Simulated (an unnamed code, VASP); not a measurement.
## One calculation of Cr, two programs

File INCAR:

```
ALGO     = Normal         # electronic algorithm
EDIFF    = 1E-7           # SCF threshold, eV
ENCUT    = 520            # plane-wave cutoff, eV
ISIF     = 2              # what is computed and relaxed
ISMEAR   = -1             # smearing method
LASPH    = True           # aspherical terms in the spheres
LCHARG   = False          # write CHGCAR
LREAL    = False          # projectors in reciprocal space
LWAVE    = False          # write WAVECAR
NBANDS   = 12             # bands
NELM     = 100            # most SCF steps
PREC     = Accurate       # precision mode
SIGMA    = 0.01           # smearing width, eV
```

The input KPOINTS:

```
k-points
0
Gamma
  16 16 16
```

POSCAR

```
Cr
1.0
   -1.3942485114      1.3942485114      1.3942485114
    1.3942485114     -1.3942485114      1.3942485114
    1.3942485114      1.3942485114     -1.3942485114
Cr
1
Direct
    0.0000000000      0.0000000000      0.0000000000
```

Input for the unnamed code:

```yaml
crystal:
  lattice:
    - [-1.3942485114, 1.3942485114, 1.3942485114]
    - [1.3942485114, -1.3942485114, 1.3942485114]
    - [1.3942485114, 1.3942485114, -1.3942485114]
  atoms:
    - { symbol: Cr, position: [0.0, 0.0, 0.0] }
hamiltonian:
  xc: lda
  pseudopotentials:
    kind: paw
    paw:
      Cr: "pseudopotentials/Cr.paw"
basis:
  ecutwfc: 420
  fft_grid_basis: typed
kpoints:
  mp_grid: { grid: [16, 16, 16], shift: [0, 0, 0] }
magnetization:
  spin_polarized: false
scf:
  occupations: { method: fermi_dirac, width: 0.01 }
  lower_state_search: "off"
output:
  stress: true
```

Alike in both runs: task single point; functional LDA; k mesh 16 × 16 × 16; occupations fermi-dirac, width 0.01 eV; no spin polarisation.

|  | VASP | unnamed code |
| --- | --- | --- |
| version | VASP 6.6.1 | unnamed code |
| potentials or method | VASP PAW LDA potentials, release 64 (Cr_pv), cutoff 520 eV | plane waves (420 eV) with PAW, scalar-relativistic |
| valence electrons in the cell | 12 | 14 |

|  | VASP | unnamed code | unnamed code less VASP |
| --- | --- | --- | --- |
| pressure (GPa) | 0.0 | 0.0 | -0.03 |

LDA's correlation is that of Perdew and Zunger in VASP and of Perdew and Wang (1992) in the unnamed code. VASP's potentials hold 12 valence electrons a cell and the unnamed code's 14, so a difference there can come from the potentials and not from the codes.

How long it took:

|  | unnamed code | VASP |
| --- | --- | --- |
| wall time | 0.9 s | not given |
| run on | 2 threads | 1 core |
| processor | Arm Neoverse V1 | Intel Xeon Platinum 8488C (Sapphire Rapids) |
| launch command | `dft run input.yaml --threads 2 --pin off --max-ram 5120MiB --backend cpu --events-out ev --progress --plain --runs-dir out` | `mpirun -np 1 vasp_std > vasp.out` |

Each time is that of a single run on a host shared with other jobs, which can slow it. A time includes anything else that the run computed. The unnamed code was a development build. These times show the scale of the cost.
